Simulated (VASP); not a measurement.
# F (P6/mmm) in VASP: a series of runs

The runs below take F through single point, with PBE.

Everything below comes from runs of VASP 6.6.1. Logs are shortened: lines on timing, memory, paths and dates and some standing lists are left out, and cuts for length are marked.

**1. The cell of the first run**

It takes space group P6/mmm (No. 191, hexagonal). The conventional cell has a = 1.975 Å, b = 1.975 Å, c = 1.557 Å, α = 90.00°, β = 90.00°, γ = 120.00°. Within 2.1 Å of F (site symmetry 6/mmm) lie 8 F at 1.56 to 1.97 Å.

**2. Single point, PBE**

The input, INCAR:

```
PREC     = Accurate       # precision mode
ENCUT    = 600            # plane-wave cutoff, eV
EDIFF    = 1E-6           # SCF threshold, eV
ISMEAR   = -1             # smearing method
SIGMA    = 0.08           # smearing width, eV
LREAL    = F              # projectors in reciprocal space
LASPH    = T              # aspherical terms in the spheres
NELM     = 120            # most SCF steps
ALGO     = Normal         # electronic algorithm
ISIF     = 2              # what is computed and relaxed
LWAVE    = F              # write WAVECAR
LCHARG   = F              # write CHGCAR
GGA      = PE             # functional
NBANDS   = 10             # bands
GGA_COMPAT= F
```

The input, KPOINTS:

```
Automatic mesh
0
Gamma
  22 22 20
```

The input, POSCAR:

```
F
1.0
    1.9745112574      0.0000000000      0.0000000000
   -0.9872556287      1.7099769090      0.0000000000
    0.0000000000      0.0000000000      1.5570194622
F
1
Direct
    0.0000000000      0.0000000000      0.0000000000
```

Potentials or basis: VASP PAW PBE potentials, release 64 (F).

On the command line:

```console
$ cat potpaw_PBE.64/F/POTCAR > POTCAR
$ mpirun -np 1 vasp_std > vasp.out
```

OUTCAR:

```text
PREC = Accurate
   ENCUT = 600
   EDIFF = 1E-6
   ISMEAR = -1
   LREAL = F
   LASPH = T
   NELM = 120
   ISIF = 2
   GGA = PE

 ion  position               nearest neighbor table
   1  0.000  0.000  0.000-

  LATTYP: Found a hexagonal cell.
 ALAT       =     1.9745112574
 C/A-ratio  =     0.7885594252

  Lattice vectors:

 A1 = (   1.9745112574,   0.0000000000,   0.0000000000)
 A2 = (  -0.9872556287,   1.7099769090,   0.0000000000)
 A3 = (   0.0000000000,   0.0000000000,   1.5570194622)

Analysis of symmetry for initial positions (statically):
=====================================================================
 Subroutine PRICEL returns:
 Original cell was already a primitive cell.

 Routine SETGRP: Setting up the symmetry group for a
 hexagonal supercell.

 Subroutine GETGRP returns: Found 24 space group operations
 (whereof 24 operations were pure point group operations)
 out of a pool of 24 trial point group operations.

The static configuration has the point symmetry D_6h.

Analysis of symmetry for dynamics (positions and initial velocities):
=====================================================================
 Subroutine PRICEL returns:
 Original cell was already a primitive cell.

 Routine SETGRP: Setting up the symmetry group for a
 hexagonal supercell.

 Subroutine GETGRP returns: Found 24 space group operations
 (whereof 24 operations were pure point group operations)
 out of a pool of 24 trial point group operations.

The dynamic configuration has the point symmetry D_6h.

 Subroutine INISYM returns: Found 24 space group operations
 (whereof 24 operations are pure point group operations),
 and found     1 'primitive' translations

----------------------------------------------------------------------------------------

                                     Primitive cell

  volume of cell :       5.2571

  direct lattice vectors                    reciprocal lattice vectors
     1.974511257  0.000000000  0.000000000     0.506454443  0.292401609  0.000000000
    -0.987255629  1.709976909  0.000000000     0.000000000  0.584803219  0.000000000
     0.000000000  0.000000000  1.557019462     0.000000000  0.000000000  0.642252730

  length of vectors
     1.974511257  1.974511257  1.557019462     0.584803219  0.584803219  0.642252730

  position of ions in fractional coordinates (direct lattice)
     0.000000000  0.000000000  0.000000000

  ion indices of the primitive-cell ions
   primitive index   ion index
                 1           1

----------------------------------------------------------------------------------------

 KPOINTS: Automatic mesh

Automatic generation of k-mesh.
 Grid dimensions read from file:
 generate k-points for:   22   22   20

 Generating k-lattice:

  Cartesian coordinates                     Fractional coordinates (reciprocal lattice)
     0.023020657  0.013290982  0.000000000     0.045454545 -0.000000000  0.000000000
     0.000000000  0.026581964  0.000000000     0.000000000  0.045454545  0.000000000
     0.000000000  0.000000000  0.032112636     0.000000000  0.000000000  0.050000000

  Length of vectors
     0.026581964  0.026581964  0.032112636

  Shift w.r.t. Gamma in fractional coordinates (k-lattice)
     0.000000000  0.000000000  0.000000000

 Subroutine IBZKPT returns following result:
 ===========================================

 Found    572 irreducible k-points:

 Following reciprocal coordinates:
            Coordinates               Weight
  0.000000  0.000000  0.000000      1.000000
  0.045455 -0.000000  0.000000      6.000000
  0.090909 -0.000000  0.000000      6.000000
  0.136364  0.000000  0.000000      6.000000
  0.181818  0.000000  0.000000      6.000000
  0.227273  0.000000  0.000000      6.000000
[... 16 lines left out ...]
  0.090909  0.090909  0.000000      6.000000
  0.136364  0.090909  0.000000     12.000000
 [... further k-points ...]
   k-points           NKPTS =    572   k-points in BZ     NKDIM =    572   number of bands    NBANDS=     10
   number of dos      NEDOS =    301   number of ions     NIONS =      1
   total plane-waves  NPLWV =   3072
   dimension x,y,z NGX =    16 NGY =   16 NGZ =   12
   dimension x,y,z NGXF=    32 NGYF=   32 NGZF=   24
   ions per type =               1
   NGX,Y,Z   is equivalent  to a cutoff of  13.47, 13.47, 12.81 a.u.
   NGXF,Y,Z  is equivalent  to a cutoff of  26.94, 26.94, 25.63 a.u.
 SYSTEM =  unknown system
   PREC   = accura    normal or accurate (medium, high low for compatibility)
   ISTART =      0    job   : 0-new  1-cont  2-samecut
   ICHARG =      2    charge: 1-file 2-atom 10-const
   ISPIN  =      1    spin polarized calculation?
   LNONCOLLINEAR =      F non collinear calculations
   LSORBIT =      F    spin-orbit coupling
   LASPH  =      T    aspherical Exc in radial PAW
   ENCUT  =  600.0 eV  44.10 Ry    6.64 a.u.   3.94  3.94  3.11*2*pi/ulx,y,z
   NELM   =    120;   NELMIN=  2; NELMDL= -5     # of ELM steps
   EDIFF  = 0.1E-05   stopping-criterion for ELM
   LREAL  =      F    real-space projection
   EDIFFG = 0.1E-04   stopping-criterion for IOM
   NSW    =      0    number of steps for IOM
   IBRION =     -1    ionic relax: 0-MD 1-quasi-New 2-CG
   NFREE  =      0    steps in history (QN), initial steepest desc. (CG)
   ISIF   =      2    stress and relaxation
   ISYM   =      2    0-nonsym 1-usesym 2-fastsym
   POTIM  = 0.5000    time-step for ionic-motion
   TEBEG  =    0.0;   TEEND  =   0.0 temperature during run
   PSTRESS=    0.0 pullay stress
   NELECT =       7.0000    total number of electrons
   NUPDOWN=      -1.0000    fix difference up-down
   EMIN   =  10.00;   EMAX   =-10.00  energy-range for DOS
   EFERMI =   0.00;   METHOD = LEGACY
   ISMEAR =    -1;   SIGMA  =   0.08  broadening in eV -4-tet -1-fermi 0-gaus
   EFERMI_NEDOS =   21; number of points for ismear=-14 and -15
   IALGO  =     38    algorithm
   IMIX   =      4    mixing-type and parameters
     AMIX     =   0.40;   BMIX     =  1.00
     AMIX_MAG =   1.60;   BMIX_MAG =  1.00
  volume/ion in A,a.u.               =       5.26        35.48
  Fermi-wavevector in a.u.,A,eV,Ry     =   1.801052  3.403494 44.134411  3.243788
  Thomas-Fermi vector in A             =   2.861653
   LORBIT       =      0    0 simple, 1 ext, 2 COOP (PROOUT), +10 PAW based schemes
   GGA     = PE    functional components
   LHFCALC =     F    Hartree Fock is set to
   AEXX    =    0.0000 exact exchange contribution
   IVDW    =     0    specifies the selected vdW correction
   LEPSILON=     F    determine dielectric tensor
   LRPA    =     F    only Hartree local field effects (RPA)
 non-spin polarized calculation
  energy-cutoff  :      600.00
  volume of cell :        5.26
 maximum number of plane-waves:       186
 NGX is ok and might be reduce to    16

 number of electron       7.0000007 magnetization

 Free energy of the ion-electron system (eV)
  ---------------------------------------------------
  ext. energy  EPLUGINS =         0.00000000
  ---------------------------------------------------
  free energy    TOTEN  =         0.49896045 eV

  energy without entropy =        0.50827531  energy(sigma->0) =        0.50361788

 E-fermi :   5.8457     XC(G=0): -14.1336

 val. band max:        5.8246989470   @ k =   0.0000   0.0000   0.2500
 cond. band min:       5.8569594912   @ k =   0.5000   0.0000   0.5000
 fundamental gap:      0.0322605442
 Fermi energy:         5.8457235396

 k-point     1 :       0.0000    0.0000    0.0000
  band No.  band energies     occupation
      1     -24.2042      2.00000
      2       4.5694      2.00000
      3       4.5694      2.00000
      4       9.7166      0.00000
      5      25.0008      0.00000
      6      44.0873      0.00000
      7      44.0873      0.00000
      8      47.3587      0.00000
      9      49.6907      0.00000
     10      72.1171      0.00000

 k-point     2 :       0.0455   -0.0000    0.0000
  band No.  band energies     occupation
      1     -24.1422      2.00000
      2       4.3477      2.00000
      3       4.5251      2.00000
      4       9.7301      0.00000
      5      25.1819      0.00000
      6      42.7399      0.00000
      7      44.2744      0.00000
      8      47.4584      0.00000
      9      51.3318      0.00000
     10      71.9336      0.00000

 k-point     3 :       0.0909   -0.0000    0.0000
  band No.  band energies     occupation
      1     -23.9580      2.00000
      2       3.7156      2.00000
      3       4.3977      2.00000
      4       9.7696      0.00000
      5      25.6885      0.00000
      6      40.4135      0.00000
      7      44.8267      0.00000
      8      47.7544      0.00000
      9      54.5295      0.00000
     10      71.4459      0.00000

 k-point     4 :       0.1364    0.0000    0.0000
  band No.  band energies     occupation
      1     -23.6573      2.00000
      2       2.7537      2.00000
      3       4.2006      2.00000
      4       9.8322      0.00000
      5      26.4224      0.00000
      6      38.1636      0.00000
      7      45.7165      0.00000
      8      48.2339      0.00000
      9      58.1904      0.00000
     10      70.7337      0.00000
[... 222 lines left out ...]
 k-point    22 :       0.4545    0.0455    0.0000
  band No.  band energies     occupation
      1     -20.0577      2.00000
      2      -5.2543      2.00000
      3       2.4474      2.00000
      4      10.4040      0.00000
      5      27.4508      0.00000
      6      34.5687      0.00000
      7      52.6914      0.00000
      8      55.1926      0.00000
      9      66.1309      0.00000
     10      71.3782      0.00000

 k-point    23 :       0.0909    0.0909    0.0000
  band No.  band energies     occupation
      1     -23.4806      2.00000
      2       2.2950      2.00000
      3       4.0037      2.00000
      4       9.8679      0.00000
      5      26.8434      0.00000
      6      37.2096      0.00000
      7      46.1656      0.00000
      8      48.5431      0.00000
      9      59.9776      0.00000
     10      70.3708      0.00000

 k-point    24 :       0.1364    0.0909    0.0000
  band No.  band energies     occupation
      1     -23.0803      2.00000
      2       1.2369      2.00000
      3       3.6762      2.00000
      4       9.9458      0.00000
      5      27.6609      0.00000
      6      35.5824      0.00000
      7      47.2356      0.00000
      8      49.1949      0.00000
      9      63.3561      0.00000
     10      69.6377      0.00000

 [... further k-points ...]

------------------------ aborting loop because EDIFF is reached ----------------------------------------

  FORCE on cell =-STRESS in cart. coord.  units (eV):
  Direction    XX          YY          ZZ          XY          YZ          ZX
  --------------------------------------------------------------------------------------
  -------------------------------------------------------------------------------------
  Total        7.1838460      7.1838460      7.2287813     -0.0000000     -0.0000000      0.0000000
  in kB     2189.3928399   2189.3928400   2203.0876160     -0.0000000     -0.0000000      0.0000000
  external PRESSURE =    2193.9577653 kB  Pullay stress =       0.0000000 kB

 VOLUME and BASIS-vectors are now :
 -----------------------------------------------------------------------------
  energy-cutoff  :      600.00
  volume of cell :        5.26
      direct lattice vectors                 reciprocal lattice vectors
     1.974511257  0.000000000  0.000000000     0.506454443  0.292401609  0.000000000
    -0.987255629  1.709976909  0.000000000     0.000000000  0.584803219  0.000000000
     0.000000000  0.000000000  1.557019462     0.000000000  0.000000000  0.642252730

 POSITION                                       TOTAL-FORCE (eV/Angst)
 -----------------------------------------------------------------------------------
      0.00000      0.00000      0.00000        -0.000000      0.000000      0.000000
 -----------------------------------------------------------------------------------
    total drift:                               -0.000000     -0.000000      0.000000

  FREE ENERGIE OF THE ION-ELECTRON SYSTEM (eV)
  ---------------------------------------------------
  free  energy   TOTEN  =         0.4989604483 eV

  energy  without entropy=        0.5082753071  energy(sigma->0) =        0.50361788
```

It took 12 s on 1 thread of Intel Xeon 8481C, shared host; peak memory 0.14 GiB.

Results:

- Free energy: 0.4990 eV
- Pressure: 219.4 GPa
- Band gap on the k mesh: zero (an odd number of electrons rules out a gap without spin polarisation)

Levels at points of the mesh, in eV from the Fermi level:
| k point | band 1 | band 2 | band 3 | band 4 | band 5 | band 6 | band 7 | band 8 |
| --- | --- | --- | --- | --- | --- | --- | --- | --- |
| (0.00, 0.00, 0.00) | -30.05 | -1.28 | -1.28 | 3.87 | 19.16 | 38.24 | 38.24 | 41.51 |
| (0.50, 0.00, 0.00) | -25.90 | -11.21 | -3.23 | 4.56 | 21.37 | 28.80 | 46.89 | 49.39 |
| (0.00, 0.00, 0.50) | -22.15 | -13.21 | 1.40 | 1.40 | 26.95 | 32.64 | 47.61 | 47.61 |
| (0.50, 0.00, 0.50) | -18.74 | -10.46 | -5.48 | 0.01 | 18.23 | 34.40 | 36.04 | 39.15 |

Caveat: the cell stands under pressure; an odd number of electrons without spin polarisation forces a metal; a magnetic or distorted state may lie lower.

**3. Single point, PBE**

The input, INCAR:

```
SYSTEM = F
PREC     = Accurate       ! precision mode
ENCUT    = 600            ! plane-wave cutoff, eV
EDIFF    = 1E-6           ! SCF threshold, eV
ISMEAR   = -1             ! smearing method
SIGMA    = 0.08           ! smearing width, eV
LREAL    = .False.        ! projectors in reciprocal space
LASPH    = .True.         ! aspherical terms in the spheres
NELM     = 120            ! most SCF steps
ALGO     = Normal         ! electronic algorithm
ISIF     = 2              ! what is computed and relaxed
LWAVE    = .False.        ! write WAVECAR
LCHARG   = .True.         ! write CHGCAR
GGA      = PE             ! functional
LELF     = .True.         ! ELF
LVHAR    = .True.       
NBANDS   = 10             ! bands
GGA_COMPAT= .False.
```

The input, KPOINTS:

```
Automatic mesh
0
Gamma
  22 22 20
  0 0 0
```

The input, POSCAR:

```
F
1.0
    1.9747016620      0.0000000000      0.0000000000
   -0.9873508310      1.7101418042      0.0000000000
    0.0000000000      0.0000000000      1.5576441291
F
1
Direct
    0.0000000000      0.0000000000      0.0000000000
```

Potentials or basis: VASP PAW PBE potentials, release 64 (F).

On the command line:

```console
$ cat potpaw_PBE.64/F/POTCAR > POTCAR
$ mpirun -np 1 vasp_std > vasp.out
```

Wall time 23 s (1 thread of Intel Xeon 8481C, shared host); peak memory 0.14 GiB.

Results (log left out):

| Item | Value |
| --- | --- |
| Free energy | 0.4947 eV |
| Pressure | 218.8 GPa |
| Band gap on the k mesh | zero (an odd number of electrons rules out a gap without spin polarisation) |

Stress tensor (GPa, compression positive):
```
218.62   0.00   0.00
  0.00 218.62   0.00
  0.00   0.00 219.24
```

Levels at points of the mesh, in eV from the Fermi level:
| k point | band 1 | band 2 | band 3 | band 4 | band 5 | band 6 |
| --- | --- | --- | --- | --- | --- | --- |
| (0.00, 0.00, 0.00) | -30.04 | -1.27 | -1.27 | 3.86 | 19.15 | 38.24 |
| (0.50, 0.00, 0.00) | -25.88 | -11.20 | -3.22 | 4.55 | 21.37 | 28.79 |
| (0.00, 0.00, 0.50) | -22.15 | -13.20 | 1.40 | 1.40 | 26.94 | 32.63 |
| (0.50, 0.00, 0.50) | -18.74 | -10.45 | -5.48 | 0.01 | 18.23 | 34.39 |

Caveat: the cell stands under pressure; an odd number of electrons without spin polarisation forces a metal; a magnetic or distorted state may lie lower.

The gap in the log of VASP goes by the Fermi energy; the results here count the filled bands.